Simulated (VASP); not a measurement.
# Cr (Im-3m) in VASP: further runs

Runs on Cr. Level: PBE. Tasks: single point.

Program: VASP 6.6.1. These are calculated values, not measurements. Logs are shortened: lines on timing, memory, paths and dates and some standing lists are left out, and cuts for length are marked.

## Step 1: The cell of the first run

It takes space group Im-3m (No. 229, cubic). Conventional cell: a = 2.760 Å, b = 2.760 Å, c = 2.760 Å, α = 90.00°, β = 90.00°, γ = 90.00°. Within 3.2 Å of Cr (site symmetry m-3m) lie 14 Cr at 2.39 to 2.76 Å.

## Step 2: Single point, PBE (10.51 Å³/atom)

INCAR

```
SYSTEM = Cr
PREC = Accurate
ENCUT = 500
EDIFF = 1E-6
ISMEAR = 0
SIGMA = 0.1
LREAL = .False.
LASPH = .True.
NELM = 120
ALGO = Normal
ISIF = 2
LWAVE = .False.
LCHARG = .False.
GGA = PE
NBANDS = 12
GGA_COMPAT = .False.
```

KPOINTS

```
regular mesh
0
Gamma
  20 20 20
  0 0 0
```

POSCAR

```
Cr
1.0
   -1.3798478376      1.3798478376      1.3798478376
    1.3798478376     -1.3798478376      1.3798478376
    1.3798478376      1.3798478376     -1.3798478376
Cr
1
Direct
    0.0000000000      0.0000000000      0.0000000000
```

Potentials or basis: VASP PAW PBE potentials, release 64 (Cr_pv).

The run is started by

```bash
cat potpaw_PBE.64/Cr_pv/POTCAR > POTCAR
mpirun -np 1 vasp_std > vasp.out
```

OUTCAR:

```text
SYSTEM = Cr
   PREC = Accurate
   ENCUT = 500
   EDIFF = 1E-6
   ISMEAR = 0
   LREAL = .False.
   LASPH = .True.
   NELM = 120
   ISIF = 2
   GGA = PE

 ion  position               nearest neighbor table
   1  0.000  0.000  0.000-

  LATTYP: Found a body centered cubic cell.
 ALAT       =     2.7596956752

  Lattice vectors:

 A1 = (  -1.3798478376,   1.3798478376,   1.3798478376)
 A2 = (   1.3798478376,  -1.3798478376,   1.3798478376)
 A3 = (   1.3798478376,   1.3798478376,  -1.3798478376)

Analysis of symmetry for initial positions (statically):
=====================================================================
 Subroutine PRICEL returns:
 Original cell was already a primitive cell.

 Routine SETGRP: Setting up the symmetry group for a
 body centered cubic supercell.

 Subroutine GETGRP returns: Found 48 space group operations
 (whereof 48 operations were pure point group operations)
 out of a pool of 48 trial point group operations.

The static configuration has the point symmetry O_h .

Analysis of symmetry for dynamics (positions and initial velocities):
=====================================================================
 Subroutine PRICEL returns:
 Original cell was already a primitive cell.

 Routine SETGRP: Setting up the symmetry group for a
 body centered cubic supercell.

 Subroutine GETGRP returns: Found 48 space group operations
 (whereof 48 operations were pure point group operations)
 out of a pool of 48 trial point group operations.

The dynamic configuration has the point symmetry O_h .

 Subroutine INISYM returns: Found 48 space group operations
 (whereof 48 operations are pure point group operations),
 and found     1 'primitive' translations

----------------------------------------------------------------------------------------

                                     Primitive cell

  volume of cell :      10.5088

  direct lattice vectors                    reciprocal lattice vectors
    -1.379847838  1.379847838  1.379847838     0.000000000  0.362358795  0.362358795
     1.379847838 -1.379847838  1.379847838     0.362358795  0.000000000  0.362358795
     1.379847838  1.379847838 -1.379847838     0.362358795  0.362358795  0.000000000

  length of vectors
     2.389966561  2.389966561  2.389966561     0.512452723  0.512452723  0.512452723

  position of ions in fractional coordinates (direct lattice)
     0.000000000  0.000000000  0.000000000

  ion indices of the primitive-cell ions
   primitive index   ion index
                 1           1

----------------------------------------------------------------------------------------

 KPOINTS: regular mesh

Automatic generation of k-mesh.
 Grid dimensions read from file:
 generate k-points for:   20   20   20

 Generating k-lattice:

  Cartesian coordinates                     Fractional coordinates (reciprocal lattice)
     0.000000000  0.018117940  0.018117940     0.050000000  0.000000000  0.000000000
     0.018117940  0.000000000  0.018117940     0.000000000  0.050000000  0.000000000
     0.018117940  0.018117940  0.000000000     0.000000000  0.000000000  0.050000000

  Length of vectors
     0.025622636  0.025622636  0.025622636

  Shift w.r.t. Gamma in fractional coordinates (k-lattice)
     0.000000000  0.000000000  0.000000000

 Subroutine IBZKPT returns following result:
 ===========================================

 Found    256 irreducible k-points:

 Following reciprocal coordinates:
            Coordinates               Weight
  0.000000  0.000000  0.000000      1.000000
  0.050000  0.000000  0.000000     12.000000
  0.100000  0.000000  0.000000     12.000000
  0.150000  0.000000  0.000000     12.000000
  0.200000  0.000000  0.000000     12.000000
  0.250000  0.000000  0.000000     12.000000
[... 16 lines left out ...]
  0.200000  0.100000  0.000000     48.000000
  0.250000  0.100000  0.000000     48.000000
 [... further k-points ...]
   k-points           NKPTS =    256   k-points in BZ     NKDIM =    256   number of bands    NBANDS=     12
   number of dos      NEDOS =    301   number of ions     NIONS =      1
   total plane-waves  NPLWV =   5832
   dimension x,y,z NGX =    18 NGY =   18 NGZ =   18
   dimension x,y,z NGXF=    36 NGYF=   36 NGZF=   36
   ions per type =               1
   NGX,Y,Z   is equivalent  to a cutoff of  12.52, 12.52, 12.52 a.u.
   NGXF,Y,Z  is equivalent  to a cutoff of  25.04, 25.04, 25.04 a.u.
 SYSTEM =  Cr
   PREC   = accura    normal or accurate (medium, high low for compatibility)
   ISTART =      0    job   : 0-new  1-cont  2-samecut
   ICHARG =      2    charge: 1-file 2-atom 10-const
   ISPIN  =      1    spin polarized calculation?
   LNONCOLLINEAR =      F non collinear calculations
   LSORBIT =      F    spin-orbit coupling
   LASPH  =      T    aspherical Exc in radial PAW
   ENCUT  =  500.0 eV  36.75 Ry    6.06 a.u.   4.36  4.36  4.36*2*pi/ulx,y,z
   NELM   =    120;   NELMIN=  2; NELMDL= -5     # of ELM steps
   EDIFF  = 0.1E-05   stopping-criterion for ELM
   LREAL  =      F    real-space projection
   EDIFFG = 0.1E-04   stopping-criterion for IOM
   NSW    =      0    number of steps for IOM
   IBRION =     -1    ionic relax: 0-MD 1-quasi-New 2-CG
   NFREE  =      0    steps in history (QN), initial steepest desc. (CG)
   ISIF   =      2    stress and relaxation
   ISYM   =      2    0-nonsym 1-usesym 2-fastsym
   POTIM  = 0.5000    time-step for ionic-motion
   TEBEG  =    0.0;   TEEND  =   0.0 temperature during run
   PSTRESS=    0.0 pullay stress
   NELECT =      12.0000    total number of electrons
   NUPDOWN=      -1.0000    fix difference up-down
   EMIN   =  10.00;   EMAX   =-10.00  energy-range for DOS
   EFERMI =   0.00;   METHOD = LEGACY
   ISMEAR =     0;   SIGMA  =   0.10  broadening in eV -4-tet -1-fermi 0-gaus
   EFERMI_NEDOS =   21; number of points for ismear=-14 and -15
   IALGO  =     38    algorithm
   IMIX   =      4    mixing-type and parameters
     AMIX     =   0.40;   BMIX     =  1.00
     AMIX_MAG =   1.60;   BMIX_MAG =  1.00
  volume/ion in A,a.u.               =      10.51        70.92
  Fermi-wavevector in a.u.,A,eV,Ry     =   1.711134  3.233575 39.837586  2.927980
  Thomas-Fermi vector in A             =   2.789304
   LORBIT       =      0    0 simple, 1 ext, 2 COOP (PROOUT), +10 PAW based schemes
   GGA     = PE    functional components
   LHFCALC =     F    Hartree Fock is set to
   AEXX    =    0.0000 exact exchange contribution
   IVDW    =     0    specifies the selected vdW correction
   LEPSILON=     F    determine dielectric tensor
   LRPA    =     F    only Hartree local field effects (RPA)
 non-spin polarized calculation
 Gauss-broadening in eV      SIGMA  =   0.10
  energy-cutoff  :      500.00
  volume of cell :       10.51
 maximum number of plane-waves:       277
 NGX is ok and might be reduce to    18

 number of electron      12.0000002 magnetization

 Free energy of the ion-electron system (eV)
  ---------------------------------------------------
  ext. energy  EPLUGINS =         0.00000000
  ---------------------------------------------------
  free energy    TOTEN  =        -9.43257482 eV

  energy without entropy =       -9.42936735  energy(sigma->0) =       -9.43097108

 E-fermi :  12.4029     XC(G=0): -14.2322

 val. band max:       12.3884948093   @ k =   0.1000   0.0500   0.0500
 cond. band min:      12.4189696556   @ k =   0.1500   0.0500   0.0000
 fundamental gap:      0.0304748463
 Fermi energy:        12.4028655498

 k-point     1 :       0.0000    0.0000    0.0000
  band No.  band energies     occupation
      1     -30.2056      2.00000
      2     -30.2056      2.00000
      3     -30.2056      2.00000
      4       4.2018      2.00000
      5      11.3388      2.00000
      6      11.3388      2.00000
      7      11.3388      2.00000
      8      13.6578      0.00000
      9      13.6578      0.00000
     10      19.5520      0.00000
     11      35.4187      0.00000
     12      35.4187      0.00000

 k-point     2 :       0.0500    0.0000    0.0000
  band No.  band energies     occupation
      1     -30.2375      2.00000
      2     -30.2151      2.00000
      3     -30.2058      2.00000
      4       4.3220      2.00000
      5      11.2893      2.00000
      6      11.3310      2.00000
      7      11.4237      2.00000
      8      13.6000      0.00000
      9      13.6611      0.00000
     10      19.5521      0.00000
     11      35.2084      0.00000
     12      35.4048      0.00000

 k-point     3 :       0.1000    0.0000    0.0000
  band No.  band energies     occupation
      1     -30.3296      2.00000
      2     -30.2427      2.00000
      3     -30.2067      2.00000
      4       4.6731      2.00000
      5      11.1477      2.00000
      6      11.2962      2.00000
      7      11.6741      2.00000
      8      13.4586      0.00000
      9      13.6724      0.00000
     10      19.5519      0.00000
     11      34.5817      0.00000
     12      35.2926      0.00000
[... 286 lines left out ...]
 k-point    23 :       0.2000    0.1000    0.0000
  band No.  band energies     occupation
      1     -30.8732      2.00000
      2     -30.4026      2.00000
      3     -30.2504      2.00000
      4       6.9211      2.00000
      5      10.3991      2.00000
      6      10.7146      2.00000
      7      13.1204      0.00000
      8      13.6075      0.00000
      9      13.9555      0.00000
     10      19.5515      0.00000
     11      30.4922      0.00000
     12      32.4731      0.00000

 k-point    24 :       0.2500    0.1000    0.0000
  band No.  band energies     occupation
      1     -31.0382      2.00000
      2     -30.4703      2.00000
      3     -30.2539      2.00000
      4       7.4905      2.00000
      5      10.1391      2.00000
      6      10.8083      2.00000
      7      13.2332      0.00000
      8      13.9929      0.00000
      9      14.3951      0.00000
     10      19.5511      0.00000
     11      28.6976      0.00000
     12      31.5849      0.00000

 [... further k-points ...]
[... 5 lines left out ...]
  --------------------------------------------------------------------------------------
  -------------------------------------------------------------------------------------
  Total        1.9049143      1.9049143      1.9049143     -0.0000000      0.0000000      0.0000000
  in kB      290.4239653    290.4239653    290.4239653     -0.0000000      0.0000000      0.0000000
  external PRESSURE =     290.4239653 kB  Pullay stress =       0.0000000 kB

 VOLUME and BASIS-vectors are now :
 -----------------------------------------------------------------------------
  energy-cutoff  :      500.00
  volume of cell :       10.51
      direct lattice vectors                 reciprocal lattice vectors
    -1.379847838  1.379847838  1.379847838     0.000000000  0.362358795  0.362358795
     1.379847838 -1.379847838  1.379847838     0.362358795  0.000000000  0.362358795
     1.379847838  1.379847838 -1.379847838     0.362358795  0.362358795  0.000000000

 POSITION                                       TOTAL-FORCE (eV/Angst)
 -----------------------------------------------------------------------------------
      0.00000      0.00000      0.00000         0.000000      0.000000     -0.000000
 -----------------------------------------------------------------------------------
    total drift:                                0.000000      0.000000      0.000000

  FREE ENERGIE OF THE ION-ELECTRON SYSTEM (eV)
  ---------------------------------------------------
  free  energy   TOTEN  =        -9.4325748213 eV

  energy  without entropy=       -9.4293673480  energy(sigma->0) =       -9.43097108
```

Wall time 41 s (1 thread of Intel Xeon (Emerald Rapids), shared host); peak memory 0.14 GiB.

What came out:

```yaml
Free_energy: -9.4326 eV
Pressure: 29.0 GPa
Band_gap_on_the_k_mesh: zero (bands 6 and 7 overlap by 3.83 eV)
```

Caveat: the cell stands under pressure; the run has no spin polarisation.

## Step 3: Single point, PBE (11.89 Å³/atom)

This run uses another cell than the first one, of 11.89 Å³/atom.

INCAR

```
PREC = Accurate
ENCUT = 500
EDIFF = 1E-6
ISMEAR = 0
SIGMA = 0.1
LREAL = F
LASPH = T
NELM = 120
ALGO = Normal
ISIF = 2
LWAVE = F
LCHARG = T
GGA = PE
LELF = T
LVHAR = T
NBANDS = 12
GGA_COMPAT = F
```

KPOINTS

```
Automatic mesh
0
Gamma
  20 20 20
```

POSCAR

```
Cr
1.0
   -1.4380140902      1.4380140902      1.4380140902
    1.4380140902     -1.4380140902      1.4380140902
    1.4380140902      1.4380140902     -1.4380140902
Cr
1
Direct
    0.0000000000      0.0000000000      0.0000000000
```

Potentials or basis: VASP PAW PBE potentials, release 64 (Cr_pv).

The run is started by

```bash
cat potpaw_PBE.64/Cr_pv/POTCAR > POTCAR
mpirun -np 1 vasp_std > vasp.out
```

Run time: 24 s. Hardware: 1 thread of Intel Xeon (Emerald Rapids), shared host; peak memory 0.14 GiB.

The run converged. Its results:

```yaml
Free_energy: -9.5097 eV
Pressure: -7.8 GPa
Band_gap_on_the_k_mesh: zero (bands 6 and 7 overlap by 3.22 eV)
```

Levels at points of the mesh, in eV from the Fermi level:
```csv
k point,band 3,band 4,band 5,band 6,band 7,band 8,band 9,band 10
"(0.00, 0.00, 0.00)",-42.78,-7.77,-0.89,-0.89,-0.89,1.09,1.09,7.08
"(0.50, 0.00, 0.00)",-42.79,-4.30,-2.37,1.03,1.08,1.41,2.70,7.07
"(0.50, 0.50, 0.50)",-43.36,-4.15,-4.15,2.33,2.33,2.33,7.07,10.33
```

Caveat: the cell stands under tension; the run has no spin polarisation. Spin polarisation is off, so any magnetic state and its effect on volume and gap are missing.

The gap in the log of VASP goes by the Fermi energy; the results here count the filled bands.